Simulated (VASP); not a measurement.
# W (Im-3m) in VASP: further runs

Runs on W. Level: PBE. Tasks: electric field gradients.

Program: VASP 6.6.1. These are calculated values, not measurements. Logs are shortened: lines on timing, memory, paths and dates and some standing lists are left out, and cuts for length are marked.

### 1 The cell of the first run

Symmetry: Im-3m, No. 229, cubic system. The conventional cell has a = 3.163 Å, b = 3.163 Å, c = 3.163 Å, α = 90.00°, β = 90.00°, γ = 90.00°. W (site symmetry m-3m) has 14 W at 2.74 to 3.16 Å within 3.6 Å.

### 2 Electric field gradients, PBE (volume scaled by 0.98)

Input file INCAR:

```
SYSTEM = W
PREC     = Accurate       ! precision mode
ENCUT    = 520            ! plane-wave cutoff, eV
EDIFF    = 1E-8           ! SCF threshold, eV
ISMEAR   = -1             ! smearing method
SIGMA    = 0.08           ! smearing width, eV
LREAL    = .False.        ! projectors in reciprocal space
LASPH    = .True.         ! aspherical terms in the spheres
NELM     = 80             ! most SCF steps
ALGO     = Normal         ! electronic algorithm
ISIF     = 2              ! what is computed and relaxed
LWAVE    = .False.        ! write WAVECAR
LCHARG   = .False.        ! write CHGCAR
GGA      = PE             ! functional
LEFG     = .True.       
NBANDS   = 13             ! bands
```

Input file KPOINTS:

```
regular mesh
0
Gamma
  14 14 14
  0 0 0
```

Input file POSCAR:

```
W
1.0
   -1.5815845467      1.5815845467      1.5815845467
    1.5815845467     -1.5815845467      1.5815845467
    1.5815845467      1.5815845467     -1.5815845467
W
1
Direct
    0.0000000000      0.0000000000      0.0000000000
```

Potentials or basis: VASP PAW PBE potentials, release 64 (W_sv).

Started as:

```
> cat potpaw_PBE.64/W_sv/POTCAR > POTCAR
> mpirun -np 1 vasp_std > vasp.out
```

OUTCAR:

```text
SYSTEM = W
   PREC = Accurate
   ENCUT = 520
   EDIFF = 1E-8
   ISMEAR = -1
   LREAL = .False.
   LASPH = .True.
   NELM = 80
   ISIF = 2
   GGA = PE

 ion  position               nearest neighbor table
   1  0.000  0.000  0.000-

  LATTYP: Found a body centered cubic cell.
 ALAT       =     3.1631690934

  Lattice vectors:

 A1 = (  -1.5815845467,   1.5815845467,   1.5815845467)
 A2 = (   1.5815845467,  -1.5815845467,   1.5815845467)
 A3 = (   1.5815845467,   1.5815845467,  -1.5815845467)

Analysis of symmetry for initial positions (statically):
=====================================================================
 Subroutine PRICEL returns:
 Original cell was already a primitive cell.

 Routine SETGRP: Setting up the symmetry group for a
 body centered cubic supercell.

 Subroutine GETGRP returns: Found 48 space group operations
 (whereof 48 operations were pure point group operations)
 out of a pool of 48 trial point group operations.

The static configuration has the point symmetry O_h .

Analysis of symmetry for dynamics (positions and initial velocities):
=====================================================================
 Subroutine PRICEL returns:
 Original cell was already a primitive cell.

 Routine SETGRP: Setting up the symmetry group for a
 body centered cubic supercell.

 Subroutine GETGRP returns: Found 48 space group operations
 (whereof 48 operations were pure point group operations)
 out of a pool of 48 trial point group operations.

The dynamic configuration has the point symmetry O_h .

 Subroutine INISYM returns: Found 48 space group operations
 (whereof 48 operations are pure point group operations),
 and found     1 'primitive' translations

----------------------------------------------------------------------------------------

                                     Primitive cell

  volume of cell :      15.8248

  direct lattice vectors                    reciprocal lattice vectors
    -1.581584547  1.581584547  1.581584547     0.000000000  0.316138648  0.316138648
     1.581584547 -1.581584547  1.581584547     0.316138648  0.000000000  0.316138648
     1.581584547  1.581584547 -1.581584547     0.316138648  0.316138648  0.000000000

  length of vectors
     2.739384791  2.739384791  2.739384791     0.447087563  0.447087563  0.447087563

  position of ions in fractional coordinates (direct lattice)
     0.000000000  0.000000000  0.000000000

  ion indices of the primitive-cell ions
   primitive index   ion index
                 1           1

----------------------------------------------------------------------------------------

 KPOINTS: regular mesh

Automatic generation of k-mesh.
 Grid dimensions read from file:
 generate k-points for:   14   14   14

 Generating k-lattice:

  Cartesian coordinates                     Fractional coordinates (reciprocal lattice)
     0.000000000  0.022581332  0.022581332     0.071428571  0.000000000  0.000000000
     0.022581332  0.000000000  0.022581332     0.000000000  0.071428571  0.000000000
     0.022581332  0.022581332  0.000000000     0.000000000  0.000000000  0.071428571

  Length of vectors
     0.031934826  0.031934826  0.031934826

  Shift w.r.t. Gamma in fractional coordinates (k-lattice)
     0.000000000  0.000000000  0.000000000

 Subroutine IBZKPT returns following result:
 ===========================================

 Found    104 irreducible k-points:

 Following reciprocal coordinates:
            Coordinates               Weight
  0.000000  0.000000  0.000000      1.000000
  0.071429  0.000000  0.000000     12.000000
  0.142857  0.000000  0.000000     12.000000
  0.214286  0.000000  0.000000     12.000000
  0.285714  0.000000  0.000000     12.000000
  0.357143  0.000000  0.000000     12.000000
[... 16 lines left out ...]
  0.285714  0.285714  0.000000     24.000000
  0.357143  0.285714  0.000000     24.000000
 [... further k-points ...]
   k-points           NKPTS =    104   k-points in BZ     NKDIM =    104   number of bands    NBANDS=     13
   number of dos      NEDOS =    301   number of ions     NIONS =      1
   total plane-waves  NPLWV =   8000
   dimension x,y,z NGX =    20 NGY =   20 NGZ =   20
   dimension x,y,z NGXF=    40 NGYF=   40 NGZF=   40
   ions per type =               1
   NGX,Y,Z   is equivalent  to a cutoff of  12.14, 12.14, 12.14 a.u.
   NGXF,Y,Z  is equivalent  to a cutoff of  24.27, 24.27, 24.27 a.u.
 SYSTEM =  W
   PREC   = accura    normal or accurate (medium, high low for compatibility)
   ISTART =      0    job   : 0-new  1-cont  2-samecut
   ICHARG =      2    charge: 1-file 2-atom 10-const
   ISPIN  =      1    spin polarized calculation?
   LNONCOLLINEAR =      F non collinear calculations
   LSORBIT =      F    spin-orbit coupling
   LASPH  =      T    aspherical Exc in radial PAW
   ENCUT  =  520.0 eV  38.22 Ry    6.18 a.u.   5.09  5.09  5.09*2*pi/ulx,y,z
   NELM   =     80;   NELMIN=  2; NELMDL= -5     # of ELM steps
   EDIFF  = 0.1E-07   stopping-criterion for ELM
   LREAL  =      F    real-space projection
   EDIFFG = 0.1E-06   stopping-criterion for IOM
   NSW    =      0    number of steps for IOM
   IBRION =     -1    ionic relax: 0-MD 1-quasi-New 2-CG
   NFREE  =      0    steps in history (QN), initial steepest desc. (CG)
   ISIF   =      2    stress and relaxation
   ISYM   =      2    0-nonsym 1-usesym 2-fastsym
   POTIM  = 0.5000    time-step for ionic-motion
   TEBEG  =    0.0;   TEEND  =   0.0 temperature during run
   PSTRESS=    0.0 pullay stress
   NELECT =      14.0000    total number of electrons
   NUPDOWN=      -1.0000    fix difference up-down
   EMIN   =  10.00;   EMAX   =-10.00  energy-range for DOS
   EFERMI =   0.00;   METHOD = LEGACY
   ISMEAR =    -1;   SIGMA  =   0.08  broadening in eV -4-tet -1-fermi 0-gaus
   EFERMI_NEDOS =   21; number of points for ismear=-14 and -15
   IALGO  =     38    algorithm
   IMIX   =      4    mixing-type and parameters
     AMIX     =   0.40;   BMIX     =  1.00
     AMIX_MAG =   1.60;   BMIX_MAG =  1.00
  volume/ion in A,a.u.               =      15.82       106.79
  Fermi-wavevector in a.u.,A,eV,Ry     =   1.571587  2.969869 33.604836  2.469886
  Thomas-Fermi vector in A             =   2.673149
   LORBIT       =      0    0 simple, 1 ext, 2 COOP (PROOUT), +10 PAW based schemes
   GGA     = PE    functional components
[... 5 lines left out ...]
 non-spin polarized calculation
  energy-cutoff  :      520.00
  volume of cell :       15.82
 maximum number of plane-waves:       438
   NGX = 11   NGY = 11   NGZ = 11

 number of electron      14.0000004 magnetization

 Free energy of the ion-electron system (eV)
  ---------------------------------------------------
  ext. energy  EPLUGINS =         0.00000000
  ---------------------------------------------------
  free energy    TOTEN  =       -12.94654671 eV

  energy without entropy =      -12.93324085  energy(sigma->0) =      -12.93989378

 E-fermi :  11.5474     XC(G=0): -13.6515

 val. band max:       11.5214551492   @ k =   0.4286   0.0714   0.0000
 cond. band min:      11.5644917283   @ k =  -0.4286   0.5000   0.2857
 fundamental gap:      0.0430365791
 Fermi energy:        11.5473645484

 k-point     1 :       0.0000    0.0000    0.0000
  band No.  band energies     occupation
      1     -62.7192      2.00000
      2     -26.2780      2.00000
      3     -26.2780      2.00000
      4     -26.2780      2.00000
      5       1.8217      2.00000
      6      10.2332      2.00000
      7      10.2332      2.00000
      8      10.2332      2.00000
      9      13.7317      0.00000
     10      13.7317      0.00000
     11      25.9899      0.00000
     12      25.9899      0.00000
     13      25.9899      0.00000

 k-point     2 :       0.0714    0.0000    0.0000
  band No.  band energies     occupation
      1     -62.7125      2.00000
      2     -26.3473      2.00000
      3     -26.2996      2.00000
      4     -26.2783      2.00000
      5       2.0687      2.00000
      6      10.0832      2.00000
      7      10.1968      2.00000
      8      10.4721      2.00000
      9      13.4978      0.00000
     10      13.7334      0.00000
     11      26.1988      0.00000
[... 339 lines left out ...]
 k-point    24 :       0.3571    0.2857    0.0000
  band No.  band energies     occupation
      1     -62.5679      2.00000
      2     -27.2733      2.00000
      3     -27.0759      2.00000
      4     -26.4406      2.00000
      5       7.0086      2.00000
      6       8.4597      2.00000
      7       9.1697      2.00000
      8      13.9621      0.00000
      9      14.5622      0.00000
     10      19.8356      0.00000
     11      21.7053      0.00000
     12      23.7569      0.00000
     13      28.6212      0.00000

 [... further k-points ...]
[... 5 lines left out ...]
  --------------------------------------------------------------------------------------
  -------------------------------------------------------------------------------------
  Total        0.6857038      0.6857038      0.6857038      0.0000000      0.0000000     -0.0000000
  in kB       69.4240460     69.4240460     69.4240460      0.0000000      0.0000000     -0.0000000
  external PRESSURE =      69.4240460 kB  Pullay stress =       0.0000000 kB

 VOLUME and BASIS-vectors are now :
 -----------------------------------------------------------------------------
  energy-cutoff  :      520.00
  volume of cell :       15.82
      direct lattice vectors                 reciprocal lattice vectors
    -1.581584547  1.581584547  1.581584547     0.000000000  0.316138648  0.316138648
     1.581584547 -1.581584547  1.581584547     0.316138648  0.000000000  0.316138648
     1.581584547  1.581584547 -1.581584547     0.316138648  0.316138648  0.000000000

 POSITION                                       TOTAL-FORCE (eV/Angst)
 -----------------------------------------------------------------------------------
      0.00000      0.00000      0.00000         0.000000      0.000000      0.000000
 -----------------------------------------------------------------------------------
    total drift:                                0.000000      0.000000      0.000000

  FREE ENERGIE OF THE ION-ELECTRON SYSTEM (eV)
  ---------------------------------------------------
  free  energy   TOTEN  =       -12.9465467088 eV

  energy  without entropy=      -12.9332408524  energy(sigma->0) =      -12.93989378

 Electric field gradients (V/A^2)
---------------------------------------------------------------------
 ion       V_xx      V_yy      V_zz      V_xy      V_xz      V_yz
---------------------------------------------------------------------
   1      -0.000    -0.000    -0.000     0.001     0.001     0.001
---------------------------------------------------------------------

 Electric field gradients after diagonalization (V/A^2)
 (convention: |V_zz| > |V_xx| > |V_yy|)
----------------------------------------------------------------------
 ion       V_xx      V_yy      V_zz     asymmetry (V_yy - V_xx)/ V_zz
----------------------------------------------------------------------
   1      -0.001    -0.001     0.001       0.000
----------------------------------------------------------------------

           NMR quadrupolar parameters

 Cq : quadrupolar parameter    Cq=e*Q*V_zz/h
 eta: asymmetry parameters     (V_yy - V_xx)/ V_zz
 Q  : nuclear electric quadrupole moment in mb (millibarn)
----------------------------------------------------------------------
 ion       Cq(MHz)       eta       Q (mb)
----------------------------------------------------------------------
   1       0.000       0.000       1.000
----------------------------------------------------------------------
```

Wall time 11 s (1 thread of Intel Xeon Platinum 8488C (Sapphire Rapids), shared host); peak memory 0.14 GiB.

Results:

| Property | Result |
| --- | --- |
| Free energy | -12.9465 eV |
| Pressure | 6.9 GPa |
| Band gap on the k mesh | zero (band 7 reaches 16.64 eV, above the bottom of band 8 at 10.23 eV) |

Levels at points of the mesh, in eV from the Fermi level:
| k point | band 5 | band 6 | band 7 | band 8 | band 9 | band 10 |
| --- | --- | --- | --- | --- | --- | --- |
| (0.00, 0.00, 0.00) | -9.73 | -1.31 | -1.31 | -1.31 | 2.18 | 2.18 |
| (0.50, 0.00, 0.00) | -6.37 | -3.66 | 0.60 | 2.08 | 3.06 | 6.08 |
| (0.50, 0.50, 0.50) | -5.93 | -5.93 | 5.10 | 5.10 | 5.10 | 8.18 |

Caveat: without QUAD_EFG the Cq values of the log hold for a quadrupole moment of 1 mb, not for the nuclei; spin-orbit coupling is left out, which moves the levels of the heavy elements.

[end of part 1 of 3]
